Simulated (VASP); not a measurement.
# Al14Ag in VASP: further runs

The runs below take Al14Ag through single point, with PBE.

All numbers are computed with VASP 6.6.1; they aren't measurements. Logs are shortened: lines on timing, memory, paths and dates and some standing lists are left out, and cuts for length are marked.

### Step 1. The cell of the first run

The cell holds a slab with vacuum, 15 atoms: a = 4.949 Å, b = 4.949 Å, c = 21.332 Å, α = 90.00°, β = 90.00°, γ = 120.00°.

### Step 2. Single point, PBE

Input file INCAR:

```
PREC     = Accurate       # precision mode
ENCUT    = 400            # plane-wave cutoff, eV
EDIFF    = 1E-6           # SCF threshold, eV
ISMEAR   = 1              # smearing method
SIGMA    = 0.1            # smearing width, eV
LREAL    = F              # projectors in reciprocal space
LASPH    = T              # aspherical terms in the spheres
NELM     = 120            # most SCF steps
ALGO     = Normal         # electronic algorithm
ISIF     = 2              # what is computed and relaxed
LWAVE    = F              # write WAVECAR
LCHARG   = T              # write CHGCAR
LDIPOL   = T            
IDIPOL   = 3            
DIPOL    = 0.5 0.5 0.500
GGA      = PE             # functional
LELF     = T              # ELF
LVHAR    = T            
LVACPOTAV= T            
NBANDS   = 40             # bands
GGA_COMPAT= F            
NELMDL   = -8
```

Input file KPOINTS:

```
Automatic mesh
0
Gamma
  6 6 1
```

Input file POSCAR:

```
Al14Ag
1.0
    4.2859434061      2.4744905793      0.0000000000
   -4.2859434061      2.4744905793      0.0000000000
    0.0000000000      0.0000000000     21.3318960504
Al Ag
14 1
Direct
   -0.0000267027      0.0000000000      0.2797620445
    0.3333333333      0.6666399640      0.2797620445
    0.6666933694      0.3333600360      0.2797620445
    0.3333333333      1.0000000000      0.3918089323
    0.6666666667      0.6666666667      0.3912569768
    0.0000000000      0.3333333333      0.3912569768
    0.6663078104      1.0000000000      0.4997271479
    0.0003588563      0.6670255230      0.4997271479
    0.3333333333      0.3329744770      0.4997271479
    0.0001474150      0.0000000000      0.6087844592
    0.3333333333      0.6668140817      0.6087844592
    0.6665192517      0.3331859183      0.6087844592
    0.6666666667      0.6666666667      0.7197750178
    0.0000000000      0.3333333333      0.7197750178
    0.3333333333      1.0000000000      0.7212919875
```

Potentials or basis: VASP PAW PBE potentials, release 64 (Al, Ag).

On the command line:

```console
$ cat potpaw_PBE.64/Al/POTCAR potpaw_PBE.64/Ag/POTCAR > POTCAR
$ mpirun -np 1 vasp_std > vasp.out
```

OUTCAR:

```text
PREC = Accurate
   ENCUT = 400
   EDIFF = 1E-6
   ISMEAR = 1
   LREAL = F
   LASPH = T
   NELM = 120
   ISIF = 2
   GGA = PE
   NELMDL = -8

 ion  position               nearest neighbor table
   1  1.000  0.000  0.280-   3 2.86   2 2.86   3 2.86   2 2.86   2 2.86   3 2.86   6 2.89   5 2.89
                             4 2.90
   2  0.333  0.667  0.280-   3 2.86   1 2.86   1 2.86   3 2.86   1 2.86   3 2.86   6 2.89   5 2.89
                             4 2.90
   3  0.667  0.333  0.280-   1 2.86   2 2.86   1 2.86   2 2.86   2 2.86   1 2.86   6 2.89   5 2.89
                             4 2.90
   4  0.333  0.000  0.392-   9 2.83   8 2.83   7 2.83   6 2.86   5 2.86   5 2.86   5 2.86   6 2.86
                             6 2.86   1 2.90   2 2.90   3 2.90
   5  0.667  0.667  0.391-   7 2.84   8 2.84   9 2.84   6 2.86   6 2.86   6 2.86   4 2.86   4 2.86
                             4 2.86   1 2.89   3 2.89   2 2.89
   6  0.000  0.333  0.391-   9 2.84   7 2.84   8 2.84   5 2.86   5 2.86   5 2.86   4 2.86   4 2.86
                             4 2.86   1 2.89   3 2.89   2 2.89
   7  0.666  0.000  0.500-   4 2.83   5 2.84   6 2.84  12 2.85  11 2.85  10 2.85   9 2.85   8 2.85
                             8 2.86   9 2.86   9 2.86   8 2.86
   8  0.000  0.667  0.500-   4 2.83   5 2.84   6 2.84  10 2.85  11 2.85  12 2.85   9 2.85   7 2.85
                             7 2.86   9 2.86   7 2.86   9 2.86
   9  0.333  0.333  0.500-   4 2.83   6 2.84   5 2.84  10 2.85  12 2.85  11 2.85   8 2.85   7 2.85
                             7 2.86   8 2.86   7 2.86   8 2.86
  10  0.000  0.000  0.609-   8 2.85   9 2.85   7 2.85  11 2.86  12 2.86  12 2.86  12 2.86  11 2.86
                            11 2.86  14 2.89  13 2.89  15 2.91
  11  0.333  0.667  0.609-   8 2.85   7 2.85   9 2.85  10 2.86  12 2.86  12 2.86  10 2.86  10 2.86
                            12 2.86  14 2.89  13 2.89  15 2.91
  12  0.667  0.333  0.609-   7 2.85   9 2.85   8 2.85  11 2.86  10 2.86  10 2.86  11 2.86  10 2.86
                            11 2.86  14 2.89  13 2.89  15 2.91
  13  0.667  0.667  0.720-  14 2.86  14 2.86  14 2.86  15 2.86  15 2.86  15 2.86  10 2.89  11 2.89
                            12 2.89
  14  0.000  0.333  0.720-  13 2.86  13 2.86  13 2.86  15 2.86  15 2.86  15 2.86  10 2.89  12 2.89
                            11 2.89
  15  0.333  0.000  0.721-  14 2.86  13 2.86  13 2.86  13 2.86  14 2.86  14 2.86  10 2.91  11 2.91
                            12 2.91

  LATTYP: Found a hexagonal cell.
 ALAT       =     4.9489811585
 C/A-ratio  =     4.3103611364

  Lattice vectors:

 A1 = (   4.2859434061,   2.4744905793,   0.0000000000)
 A2 = (  -4.2859434061,   2.4744905793,   0.0000000000)
 A3 = (   0.0000000000,   0.0000000000,  21.3318960504)

Analysis of symmetry for initial positions (statically):
=====================================================================
 Subroutine PRICEL returns:
 Original cell was already a primitive cell.

 Routine SETGRP: Setting up the symmetry group for a
 hexagonal supercell.

 Subroutine GETGRP returns: Found  6 space group operations
 (whereof  2 operations were pure point group operations)
 out of a pool of 24 trial point group operations.

The static configuration has the point symmetry C_1h.
 The point group associated with its full space group is C_3v.

Analysis of symmetry for dynamics (positions and initial velocities):
=====================================================================
 Subroutine PRICEL returns:
 Original cell was already a primitive cell.

 Routine SETGRP: Setting up the symmetry group for a
 hexagonal supercell.

 Subroutine GETGRP returns: Found  6 space group operations
 (whereof  2 operations were pure point group operations)
 out of a pool of 24 trial point group operations.

The dynamic configuration has the point symmetry C_1h.
 The point group associated with its full space group is C_3v.

 Subroutine INISYM returns: Found  6 space group operations
 (whereof  2 operations are pure point group operations),
 and found     1 'primitive' translations

----------------------------------------------------------------------------------------

                                     Primitive cell

  volume of cell :     452.4720

  direct lattice vectors                    reciprocal lattice vectors
     4.285943406  2.474490579  0.000000000     0.116660430  0.202061792  0.000000000
    -4.285943406  2.474490579  0.000000000    -0.116660430  0.202061792  0.000000000
     0.000000000  0.000000000 21.331896050     0.000000000  0.000000000  0.046878158
[... 64 lines left out ...]

 Following reciprocal coordinates:
            Coordinates               Weight
  0.000000  0.000000  0.000000      1.000000
  0.166667  0.000000  0.000000      6.000000
  0.333333 -0.000000  0.000000      6.000000
  0.500000  0.000000  0.000000      3.000000
  0.166667  0.166667  0.000000      6.000000
  0.333333  0.166667  0.000000     12.000000
  0.333333  0.333333  0.000000      2.000000
   k-points           NKPTS =      7   k-points in BZ     NKDIM =      7   number of bands    NBANDS=     40
   number of dos      NEDOS =    301   number of ions     NIONS =     15
   total plane-waves  NPLWV = 143360
   dimension x,y,z NGX =    32 NGY =   32 NGZ =  140
   dimension x,y,z NGXF=    64 NGYF=   64 NGZF=  280
   ions per type =              14   1
   NGX,Y,Z   is equivalent  to a cutoff of  10.75, 10.75, 10.91 a.u.
   NGXF,Y,Z  is equivalent  to a cutoff of  21.50, 21.50, 21.82 a.u.
 SYSTEM =  unknown system
   PREC   = accura    normal or accurate (medium, high low for compatibility)
   ISTART =      0    job   : 0-new  1-cont  2-samecut
   ICHARG =      2    charge: 1-file 2-atom 10-const
   ISPIN  =      1    spin polarized calculation?
   LNONCOLLINEAR =      F non collinear calculations
   LSORBIT =      F    spin-orbit coupling
   LASPH  =      T    aspherical Exc in radial PAW
   ENCUT  =  400.0 eV  29.40 Ry    5.42 a.u.   8.07  8.07 34.79*2*pi/ulx,y,z
   NELM   =    120;   NELMIN=  2; NELMDL= -8     # of ELM steps
   EDIFF  = 0.1E-05   stopping-criterion for ELM
   LREAL  =      F    real-space projection
   EDIFFG = 0.1E-04   stopping-criterion for IOM
   NSW    =      0    number of steps for IOM
   IBRION =     -1    ionic relax: 0-MD 1-quasi-New 2-CG
   NFREE  =      0    steps in history (QN), initial steepest desc. (CG)
   ISIF   =      2    stress and relaxation
   ISYM   =      2    0-nonsym 1-usesym 2-fastsym
   POTIM  = 0.5000    time-step for ionic-motion
   TEBEG  =    0.0;   TEEND  =   0.0 temperature during run
   PSTRESS=    0.0 pullay stress
   NELECT =      53.0000    total number of electrons
   NUPDOWN=      -1.0000    fix difference up-down
   EMIN   =  10.00;   EMAX   =-10.00  energy-range for DOS
   EFERMI =   0.00;   METHOD = LEGACY
   ISMEAR =     1;   SIGMA  =   0.10  broadening in eV -4-tet -1-fermi 0-gaus
   EFERMI_NEDOS =   21; number of points for ismear=-14 and -15
   IALGO  =     38    algorithm
   IMIX   =      4    mixing-type and parameters
     AMIX     =   0.40;   BMIX     =  1.00
     AMIX_MAG =   1.60;   BMIX_MAG =  1.00
  volume/ion in A,a.u.               =      30.16       203.56
  Fermi-wavevector in a.u.,A,eV,Ry     =   0.801007  1.513683  8.729661  0.641612
  Thomas-Fermi vector in A             =   1.908411
   LORBIT       =      0    0 simple, 1 ext, 2 COOP (PROOUT), +10 PAW based schemes
   GGA     = PE    functional components
   LHFCALC =     F    Hartree Fock is set to
   AEXX    =    0.0000 exact exchange contribution
   IVDW    =     0    specifies the selected vdW correction
   LEPSILON=     F    determine dielectric tensor
   LRPA    =     F    only Hartree local field effects (RPA)
 non-spin polarized calculation
 Methfessel and Paxton  Order N= 1 SIGMA  =   0.10
  energy-cutoff  :      400.00
  volume of cell :      452.47
 maximum number of plane-waves:      8248
   NGX = 17   NGY = 17   NGZ = 69

 dipolmoment           0.000000      0.000000     -0.000712 electrons x Angstroem

 number of electron      52.9999994 magnetization

 dipolmoment           0.000000      0.000000      0.008093 electrons x Angstroem

 Free energy of the ion-electron system (eV)
  ---------------------------------------------------
  ext. energy  EPLUGINS =         0.00000000
  ---------------------------------------------------
  free energy    TOTEN  =       -53.20867927 eV

  energy without entropy =      -53.19983189  energy(sigma->0) =      -53.20573014

 E-fermi :   2.5080     XC(G=0):  -6.5334

 val. band max:        2.4920551694   @ k =   0.1667   0.1667   0.0000
 cond. band min:       2.6188753823   @ k =   0.1667   0.1667   0.0000
 fundamental gap:      0.1268202129
 Fermi energy:         2.5079856296

 k-point     1 :       0.0000    0.0000    0.0000
  band No.  band energies     occupation
      1      -8.2266      2.00000
      2      -7.4236      2.00000
      3      -6.2686      2.00000
      4      -4.8975      2.00000
      5      -3.2888      2.00000
      6      -3.0270      2.00000
[... 276 lines left out ...]
     37       5.8499      0.00000
     38       5.8499      0.00000
 [bands above 38 left out]

------------------------ aborting loop because EDIFF is reached ----------------------------------------

  FORCE on cell =-STRESS in cart. coord.  units (eV):
  Direction    XX          YY          ZZ          XY          YZ          ZX
  --------------------------------------------------------------------------------------
  -------------------------------------------------------------------------------------
  Total       -4.8998057     -4.8998057     -0.0583971      0.0000000      0.0000000      0.0000000
  in kB      -17.3499309    -17.3499309     -0.2067809      0.0000000      0.0000000      0.0000000
  external PRESSURE =     -11.6355475 kB  Pullay stress =       0.0000000 kB

 VOLUME and BASIS-vectors are now :
 -----------------------------------------------------------------------------
  energy-cutoff  :      400.00
  volume of cell :      452.47
      direct lattice vectors                 reciprocal lattice vectors
     4.285943406  2.474490579  0.000000000     0.116660430  0.202061792  0.000000000
    -4.285943406  2.474490579  0.000000000    -0.116660430  0.202061792  0.000000000
     0.000000000  0.000000000 21.331896050     0.000000000  0.000000000  0.046878158

 POSITION                                       TOTAL-FORCE (eV/Angst)
 -----------------------------------------------------------------------------------
      4.28583      2.47442      5.96785         0.002126      0.001227     -0.002983
     -1.42853      2.47442      5.96785        -0.002126      0.001227     -0.002983
      1.42865      2.47462      5.96785        -0.000000     -0.002454     -0.002983
      1.42865      0.82483      8.35803         0.000000      0.000000      0.000201
      0.00000      3.29932      8.34625         0.000000      0.000000     -0.000464
     -1.42865      0.82483      8.34625        -0.000000      0.000000     -0.000464
      2.85576      1.64877     10.66013         0.002320      0.001339      0.004590
     -2.85730      1.65144     10.66013        -0.000000     -0.002679      0.004590
      0.00154      1.64877     10.66013        -0.002320      0.001339      0.004590
      0.00063      0.00036     12.98653         0.003401      0.001964     -0.001653
     -1.42928      2.47486     12.98653        -0.003401      0.001964     -0.001653
      1.42865      2.47376     12.98653        -0.000000     -0.003928     -0.001653
      0.00000      3.29932     15.35417         0.000000      0.000000     -0.006073
     -1.42865      0.82483     15.35417        -0.000000      0.000000     -0.006073
      1.42865      0.82483     15.38653        -0.000000      0.000000      0.013013
 -----------------------------------------------------------------------------------
    total drift:                                0.000005      0.000002     -0.000787

  FREE ENERGIE OF THE ION-ELECTRON SYSTEM (eV)
  ---------------------------------------------------
  free  energy   TOTEN  =       -53.2086792713 eV

  energy  without entropy=      -53.1998318915  energy(sigma->0) =      -53.20573014

 vacuum level on the upper side and lower side of the slab         6.803         6.733
```

It took 3.2 min on 1 thread of Intel Xeon 8481C, shared host; peak memory 0.4 GiB.

Results:

| Quantity | Value |
| --- | --- |
| Free energy | -53.2087 eV |
| Largest force | 0.013 eV/Å |
| Band gap on the k mesh | zero (an odd number of electrons rules out a gap without spin polarisation) |

Forces in eV/Å, atoms in the order of the input:
```
Al   0.002  0.001 -0.003
Al  -0.002  0.001 -0.003
Al   0.000 -0.002 -0.003
Al   0.000  0.000  0.000
Al   0.000  0.000  0.000
Al   0.000  0.000  0.000
Al   0.002  0.001  0.005
Al   0.000 -0.003  0.005
Al  -0.002  0.001  0.005
Al   0.003  0.002 -0.002
Al  -0.003  0.002 -0.002
Al   0.000 -0.004 -0.002
Al   0.000  0.000 -0.006
Al   0.000  0.000 -0.006
Ag   0.000  0.000  0.013
```

[end of part 1 of 2]

The gap in the log of VASP goes by the Fermi energy; the results here count the filled bands.